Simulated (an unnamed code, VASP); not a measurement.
**One calculation of WSe, two programs**

The input INCAR:

```
PREC = Accurate
ENCUT = 500
EDIFF = 1E-7
ISMEAR = 0
SIGMA = 0.1
LREAL = False
LASPH = True
NELM = 300
ALGO = All
ISIF = 3
LWAVE = False
LCHARG = False
LMAXMIX = 4
LDAU = True
LDAUTYPE = 2
LDAUL = 2 -1
LDAUU = 6.2 0
LDAUJ = 0 0
LDAUPRINT = 1
GGA = PE
IBRION = 2
NSW = 80
EDIFFG = -0.01
GGA_COMPAT = False
NELMIN = 4
ISEARCH = 1
KPAR = 4
```

Contents of KPOINTS:

```
Automatic mesh
0
Gamma
  12 12 12
```

POSCAR

```
WSe
1.0
    0.0000000000      2.8710028295      2.8710028295
    2.8710028295      0.0000000000      2.8710028295
    2.8710028295      2.8710028295      0.0000000000
W Se
1 1
Direct
    0.0000000000      0.0000000000      0.0000000000
    0.5000000000      0.5000000000      0.5000000000
```

Input for the unnamed code:

```yaml
crystal:
  lattice:
    - [0.0, 2.8710028271, 2.8710028271]
    - [2.8710028271, 0.0, 2.8710028271]
    - [2.8710028271, 2.8710028271, 0.0]
  atoms:
    - { symbol: W, position: [0.0, 0.0, 0.0] }
    - { symbol: Se, position: [0.5, 0.5, 0.5] }
basis:
  ecutwfc: 420
kpoints:
  mp_grid: { grid: [12, 12, 12] }
hamiltonian:
  xc: pbe
  hubbard: { sites: [{ species: W, l: d, u_eff: 6.2 }] }
scf:
  occupations: { method: gaussian, width: 0.1 }
output:
  forces: true
  stress: true
  eigenvalues: true
relax:
  adjacent_minimum: "off"
  f_tol: 0.01
  max_steps: 60
  cell: { stress_tol: 0.05 }
```

Alike in both runs: task relaxation of cell and atoms; functional PBE; k mesh 12 × 12 × 12; occupations gaussian, width 0.1 eV; no spin polarisation; Hubbard terms W d U = 6.2 eV.

|  | VASP | unnamed code |
| --- | --- | --- |
| version | VASP 6.6.1 | unnamed code |
| potentials or method | VASP PAW PBE potentials, release 64 (W_sv, Se) | scalar-relativistic, plane waves, PAW |
| plane-wave cutoff (eV) | 500 | 420 |
| valence electrons in the cell | 20 | 30 |

VASP gave:

- gap on the k mesh at the Fermi level, each at its own relaxed structure (eV): none
- relaxed volume (Å³/atom): 19.07
- relaxed length of the cell vector where the two differ most in proportion (Å): 3.778

Estimate the unnamed code's values.

gap on the k mesh at the Fermi level, each at its own relaxed structure (eV): none; relaxed volume (Å³/atom): 19.05; relaxed length of the cell vector where the two differ most in proportion (Å): 3.777.

The programs project onto different local orbitals, so the same U acts differently, and such runs can settle in different states. A gap of «none» marks a metal or a gap that the smearing closes. VASP's potentials hold 20 valence electrons a cell and the unnamed code's 30, so a difference there can come from the potentials and not from the codes. The unnamed code's warnings: filled band counts differ across k points.

Spin-orbit coupling is off throughout. Noted on VASP's run: the volume moved by over 15 %.

How long it took:

- unnamed code: 70 s of wall time on 1 thread of an Intel Xeon at 2.5 GHz (Skylake/Cascade Lake), started by `dft run input.yaml --threads 1 --pin off --max-ram 2560MiB --backend cpu --events-out ev --progress --plain --runs-dir out`.

Each run was timed once on a shared host, so it is rough. The unnamed code's time covers its whole relaxation, of 6 steps. The unnamed code was a development build. These times show the scale of the cost.
